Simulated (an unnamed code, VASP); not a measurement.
**Two plane-wave programs on ZrS2**

Contents of INCAR:

```
PREC     = Accurate       # precision mode
ENCUT    = 400            # plane-wave cutoff, eV
EDIFF    = 1E-6           # SCF threshold, eV
ISMEAR   = 0              # smearing method
SIGMA    = 0.04           # smearing width, eV
LREAL    = False          # projectors in reciprocal space
LASPH    = True           # aspherical terms in the spheres
NELM     = 200            # most SCF steps
ALGO     = Normal         # electronic algorithm
ISIF     = 2              # what is computed and relaxed
LWAVE    = False          # write WAVECAR
LCHARG   = True           # write CHGCAR
LNONCOLLINEAR= True           # non-collinear magnetism
MAGMOM   = 0 0 0 0 0 0 0 0 0 # initial moments
LORBIT   = 11             # projections on sites
LSORBIT  = True           # spin-orbit coupling
GGA_COMPAT= False        
LORBMOM  = True         
LMAXMIX  = 4              # l up to which the mixer works
LDIPOL   = True         
IDIPOL   = 3            
DIPOL    = 0.5 0.5 0.372
GGA      = PE             # functional
LVHAR    = True         
LVACPOTAV= True         
NBANDS   = 37             # bands
NELMDL   = -8
```

File KPOINTS:

```
regular mesh
0
Gamma
  12 12 1
```

Contents of POSCAR:

```
ZrS2
1.0
    3.7014911118      0.0000000000      0.0000000000
   -1.8507455559      3.2055853347      0.0000000000
    0.0000000000      0.0000000000     24.2600000000
S Zr
2 1
Direct
    0.3333333333      0.6666666667      0.3133685953
    0.6666666667      0.3333333333      0.4313558341
    0.0000000000      0.0000000000      0.3724328074
```

Input for the unnamed code:

```yaml
crystal:
  lattice:
    - [3.7014911118, 0.0, 0.0]
    - [-1.8507455559, 3.2055853347, 0.0]
    - [0.0, 0.0, 24.26]
  atoms:
    - { symbol: S, position: [0.3333333333, 0.6666666667, 0.3133685953] }
    - { symbol: Zr, position: [0.0, 0.0, 0.3724328074] }
    - { symbol: S, position: [0.6666666667, 0.3333333333, 0.4313558341] }
basis:
  ecutwfc: 420
kpoints:
  mp_grid: { grid: [12, 12, 1] }
hamiltonian:
  xc: pbe
  pseudopotentials: { kind: paw_fr, paw: { folder: soft_1 } }
scf:
  occupations: { method: gaussian, width: 0.04 }
  n_extra_bands: 14
  max_iter: 160
output:
  forces: true
  eigenvalues: true
  write_density: true
  write_potential: true
  elf: true
  volumetric_format: npy
magnetization:
  noncollinear: true
  spin_orbit: true
efield:
  axis: 3
  dipole_correction: true
```

Alike in both runs: task single point; functional PBE; k mesh 12 × 12 × 1; occupations gaussian, width 0.04 eV; non-collinear spin, spin-orbit coupling.

|  | VASP | unnamed code |
| --- | --- | --- |
| version | VASP 6.6.1 | unnamed code |
| potentials or method | VASP PAW PBE potentials, release 64 (S, Zr_sv), cutoff 400 eV | plane waves, PAW |
| valence electrons in the cell | 24 | 24 |

The unnamed code gave:

```
rms of the force components (eV/Å) : 0.049
net moment per atom (μB)           : 0.00
```

Problem. What did VASP give for the same quantities?

Solution. rms of the force components (eV/Å): 0.053; net moment per atom (μB): 0.00.

Run times:

- unnamed code: 44 s of wall time on 2 threads of an Arm Neoverse V1, started by `dft run input.yaml --threads 2 --pin off --max-ram 5120MiB --backend cpu --events-out ev --progress --plain --runs-dir out`.

Each run was timed once on a shared host, so it is rough. A run may also have computed things that aren't shown. The unnamed code was a development build. These times show the scale of the cost.
